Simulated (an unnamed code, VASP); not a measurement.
## CsCrN in VASP and in the unnamed code

The input INCAR:

```
SYSTEM = CsCrN
PREC = Accurate ; ENCUT = 600
EDIFF = 1E-6 ; ISMEAR = 0
SIGMA = 0.1 ; LREAL = .FALSE.
LASPH = .TRUE. ; NELM = 200
ALGO = Normal ; ISIF = 2
LWAVE = .FALSE. ; LCHARG = .FALSE.
ISPIN = 2 ; MAGMOM = 0 3 0
LORBIT = 11 ; LMAXMIX = 4
GGA = PE ; NBANDS = 24
GGA_COMPAT = .FALSE.
```

File KPOINTS:

```
regular mesh
0
G
  4 4 4
  0 0 0
```

File POSCAR:

```
CsCrN
1.0
    3.8542454800      0.0000000000      0.0000000000
    0.0000000000      3.8542454800      0.0000000000
    0.0000000000      0.0000000000      5.7104345000
Cs Cr N
1 1 1
Direct
    0.0000000000      0.0000000000      0.0000000000
    0.0000000000      0.0000000000      0.5000000000
    0.5000000000      0.5000000000      0.0000000000
```

Input for the unnamed code:

```yaml
crystal:
  lattice:
    - [3.85424548, 0.0, 0.0]
    - [0.0, 3.85424548, 0.0]
    - [0.0, 0.0, 5.7104345]
  atoms:
    - { symbol: Cs, position: [0.0, 0.0, 0.0] }
    - { symbol: Cr, position: [0.0, 0.0, 0.5], spin: 3.0 }
    - { symbol: "N", position: [0.5, 0.5, 0.0] }
basis:
  ecutwfc: 420
kpoints:
  mp_grid: { grid: [4, 4, 4] }
hamiltonian:
  xc: pbe
scf:
  occupations: { method: gaussian, width: 0.1 }
  lower_state_search: "off"
output:
  forces: true
  stress: true
  eigenvalues: true
  populations: true
magnetization:
  spin_polarized: true
```

Alike in both runs: task single point; functional PBE; k mesh 4 × 4 × 4; occupations gaussian, width 0.1 eV; collinear spin.

```csv
,VASP,unnamed code
version,VASP 6.6.1,unnamed code
potentials or method,"VASP PAW PBE potentials, release 64 (Cs_sv, Cr_pv, N)","scalar-relativistic, plane waves, PAW"
plane-wave cutoff (eV),600,420
valence electrons in the cell,26,28
```

The unnamed code gave:

```
gap on the k mesh at the Fermi level (eV)                     : none
pressure (GPa)                                                : 3.5
traceless stress, the component that is largest in VASP (GPa) : 3.44
net moment per atom (μB)                                      : 1.15
size of the moment on the site where the two differ most (μB) : 1.45
```

Q: Estimate VASP's values.

A: gap on the k mesh at the Fermi level (eV): none; pressure (GPa): 0.7; traceless stress, the component that is largest in VASP (GPa): 5.33; net moment per atom (μB): 1.60; size of the moment on the site where the two differ most (μB): 0.24.

The net moments are unlike, so the other rows may belong to different states. Site moments also hang on the region over which each program counts them. A gap of «none» marks a metal or a gap that the smearing closes. VASP's potentials hold 26 valence electrons a cell and the unnamed code's 28, so a difference there can come from the potentials and not from the codes.

The k mesh is coarse, so the values compare programs but aren't converged. Neither program's run includes spin-orbit coupling.

Run times:

- unnamed code: 24 s of wall time on 1 thread of an Intel Xeon at 2.8 GHz (Skylake/Cascade Lake), started by `dft run input.yaml --threads 1 --pin off --max-ram 2560MiB --backend cpu --events-out ev --progress --plain --runs-dir out`.

Each time is that of a single run on a host shared with other jobs, which can slow it. A time includes anything else that the run computed. The unnamed code was a development build.
